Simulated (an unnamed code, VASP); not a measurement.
One calculation of TiHg, two programs

```
Ti Hg
1.0
     3.00900    0.00000    0.00000
     0.00000    3.00900    0.00000
     0.00000    0.00000    4.00059
Ti Hg
1 1
Direct
  0.50000 0.50000 0.50000
  0.00000 0.00000 0.00000
```

Change from the starting cell: zz strain of -1 %.

Alike in both runs: task single point; functional LDA; k mesh 14 × 14 × 10; occupations fermi-dirac, width 0.08 eV; no spin polarisation.

|  | VASP | unnamed code |
| --- | --- | --- |
| version | VASP 6.6.1 | unnamed code |
| potentials or method | VASP PAW LDA potentials, release 64 (Ti_sv, Hg), cutoff 520 eV | all-electron LAPW, scalar-relativistic |

|  | VASP | unnamed code | unnamed code less VASP |
| --- | --- | --- | --- |
| pressure (GPa) | -4.6 | -5.5 | -0.91 |
| traceless stress, the component that is largest in VASP (GPa) | 0.77 | 0.81 | +0.038 |

LDA's correlation is that of Perdew and Zunger in VASP and of Perdew and Wang (1992) in the unnamed code. The unnamed code ran all-electron here, and VASP with PAW potentials.

Spin-orbit coupling is off throughout.

How long it took:

|  | VASP | unnamed code |
| --- | --- | --- |
| wall time | not given | 38 s |
| run on | 1 core | 1 thread |
| processor | Intel Xeon Platinum 8488C (Sapphire Rapids) | Intel Xeon 6975P-C (Granite Rapids) |
| launch command | `mpirun -np 1 vasp_std > vasp.out` | `dft run input.yaml --threads 1 --pin off --max-ram 3072MiB --backend cpu --events-out ev --progress --plain --runs-dir out` |

Each run was timed once on a shared host, so it is rough. A run may also have computed things that aren't shown. The unnamed code was a development build.
